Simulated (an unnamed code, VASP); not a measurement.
**Two plane-wave programs on MgSe**

```xyz
2
Lattice="0.0000 2.9358 2.9358 2.9358 0.0000 2.9358 2.9358 2.9358 0.0000" Properties=species:S:1:pos:R:3 pbc="T T T"
Mg    0.0000    0.0000    0.0000
Se    1.4679    1.4679    1.4679
```

Alike in both runs: task single point; functional LDA; k mesh 8 × 8 × 8; no spin polarisation.

```csv
,VASP,unnamed code
version,VASP 6.6.1,unnamed code
potentials or method,"VASP PAW LDA potentials, release 64 (Mg, Se), cutoff 600 eV","scalar-relativistic, plane waves, PAW"
occupations,"gaussian, width 0.01 eV",fixed
valence electrons in the cell,8,26
```

VASP gave:

- gap on the k mesh at the Fermi level (eV): 2.57
- least direct gap on the mesh (eV): 2.57
- pressure (GPa): -0.2

Question: Which values does the unnamed code return?

Answer: gap on the k mesh at the Fermi level (eV): 2.55; least direct gap on the mesh (eV): 2.55; pressure (GPa): 0.0.

LDA's correlation is that of Perdew and Zunger in VASP and of Perdew and Wang (1992) in the unnamed code. VASP's potentials hold 8 valence electrons a cell and the unnamed code's 26, so a difference there can come from the potentials and not from the codes.

How long it took:

|  | VASP | unnamed code |
| --- | --- | --- |
| wall time | not given | 0.43 s |
| run on | 1 core | 4 threads |
| processor | Intel Xeon 8259CL | AMD EPYC 9R45 (Zen 5) |
| launch command | `mpirun -np 1 vasp_std > vasp.out` | `dft run input.yaml --threads 4 --pin off --max-ram 10240MiB --backend cpu --events-out ev --progress --plain --runs-dir out` |

Each time is that of a single run on a shared host, so it is rough. A run may also have computed things that aren't shown. The unnamed code was a development build.
